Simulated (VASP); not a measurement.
Runs of VASP 6.6.1 on CdTe. The structure is that of space group F-43m (No. 216), or close to it. The cells are those of the table. 

```tsv
level	cell	k mesh	cutoff (eV)	smearing	gap on the mesh (eV)	pressure (GPa)
PBE	a = 4.639 Å, angles 60.0°, 2 atoms	6 × 6 × 6	520	fermi-dirac 0.02 eV	(b)	1.1
PBE	a = 4.639 Å, angles 60.0°, 2 atoms	4 × 4 × 4	520	gaussian 0.01 eV	0.65	1.3
r2SCAN	a = 4.650, b = 4.650, c = 4.639 Å, angles 60.1, 60.1, 59.8°, 2 atoms	6 × 6 × 6	520	gaussian 0.01 eV	1.13	-0.1
PBE	a = 4.592 Å, angles 60.0°, 2 atoms	4 × 4 × 4	500	gaussian 0.01 eV	0.74	(a)
r2SCAN	a = 4.639 Å, angles 60.0°, 2 atoms	6 × 6 × 6	520	gaussian 0.01 eV	1.15	0.1
PBE	a = 4.650, b = 4.650, c = 4.639 Å, angles 60.1, 60.1, 59.8°, 2 atoms	4 × 4 × 4	500	gaussian 0.01 eV	0.63	1.1
PBE	a = 4.650, b = 4.650, c = 4.639 Å, angles 60.1, 60.1, 59.8°, 2 atoms	6 × 6 × 6	520	fermi-dirac 0.02 eV	(c)	0.9
PBE	a = 4.642 Å, angles 59.6°, 2 atoms	4 × 4 × 4	500	gaussian 0.01 eV	0.65	1.6
```

Alike in all rows: task single point; potentials or basis VASP PAW PBE potentials, release 64 (Cd, Te); no spin polarisation.

Question: Estimate the missing entries.

Answer: (a) 2.6; (b) 0.66; (c) 0.64.

Caveats: spin-orbit coupling is left out, which moves the levels of the heavy elements; the PAW data sets were made with another functional, which shifts forces and pressure a little (some runs).

A k mesh can miss the band edges, and the runs leave out spin-orbit coupling on Cd, Te.

Wall time of the runs with 2 atoms in the input: PBE single point (6 runs), 14 to 37 s each; r2SCAN single point (2 runs), 53 to 82 s each. They ran on one MPI rank of Intel Xeon Platinum 8488C (Sapphire Rapids) or Intel Xeon Platinum 8559C (Emerald Rapids). Launch command: `mpirun -np 1 vasp_std > vasp.out`. This isn't a like-for-like benchmark. The hosts were shared with other jobs, which can slow a run.
